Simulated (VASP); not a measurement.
A run of VASP 6.6.1 is set up as follows.

Contents of INCAR:

```
SYSTEM = BeTe
ALGO = Normal ; EDIFF = 1E-6
ENCUT = 520 ; GGA = PS
ISIF = 2 ; ISMEAR = -1
LASPH = .True. ; LCHARG = .False.
LREAL = Auto ; LWAVE = .False.
NBANDS = 46 ; NELM = 60
PREC = Accurate ; SIGMA = 0.19
```

KPOINTS

```
k-points
0
Gamma
  2 2 2
  0 0 0
```

Contents of POSCAR:

```
BeTe
1.0
    0.0000000000      5.4248260000      5.4248260000
    5.4248260000      0.0000000000      5.4248260000
    5.4248260000      5.4248260000      0.0000000000
Be Te
8 8
Direct
   -0.0744728955      0.0210230706      0.0171523474
    0.0767931543     -0.0150732023      0.4921913625
   -0.0205291377      0.4838306335     -0.0410000247
   -0.0383090628      0.5729636305      0.4541395429
    0.4559936116      0.1445624247     -0.0133628249
    0.5066487847      0.0566892837      0.4332108532
    0.4869722089      0.5537992371     -0.0298323854
    0.4269059505      0.4414677079      0.4240975655
    0.2328719852      0.2761032335      0.2453039047
    0.2558451644      0.2337065742      0.7627386574
    0.2752981386      0.7559769659      0.2085780263
    0.2735556864      0.7507840804      0.7184540112
    0.8082798416      0.2318193247      0.2779931559
    0.7418186316      0.2492610823      0.7656682445
    0.7356253454      0.7661717629      0.2612235858
    0.7058232835      0.7529575142      0.7377940786
```

Potentials or basis: VASP PAW PBE potentials, release 64 (Be, Te).

The run is started by

```bash
$ cat potpaw_PBE.64/Be/POTCAR potpaw_PBE.64/Te/POTCAR > POTCAR
$ mpirun -np 1 vasp_std > vasp.out
```

Q: What does it give for the largest force?

A: 2.288 eV/Å.

Q: Predict the pressure.

A: 3.8 GPa.

Forces in eV/Å, atoms in the order of the input:
```
Be  -0.015  0.153 -0.025
Be   0.229 -0.778  0.122
Be   0.193 -0.728  0.452
Be   0.453  0.628  0.293
Be  -1.721 -0.707 -0.501
Be  -0.290  0.181 -0.244
Be  -0.600 -0.413 -0.537
Be  -0.536  0.944 -0.279
Te   1.871  1.062 -0.007
Te   0.490 -0.081 -0.080
Te   0.843 -0.327 -0.610
Te   0.182 -0.497 -0.924
Te  -0.188 -0.462 -0.641
Te  -0.007  0.674  0.971
Te  -0.191 -1.177  0.467
Te  -0.712  1.529  1.546
```

Caveat: the k points lie up to 0.50 Å⁻¹ apart; the PAW data sets were made with another functional, which shifts forces and pressure a little.

The PBEsol single point behind this (16 atoms in its input) took 4.9 min of wall time on one MPI rank of Intel Xeon Platinum 8259CL (Skylake/Cascade Lake). The host was shared with other jobs, which can slow a run.
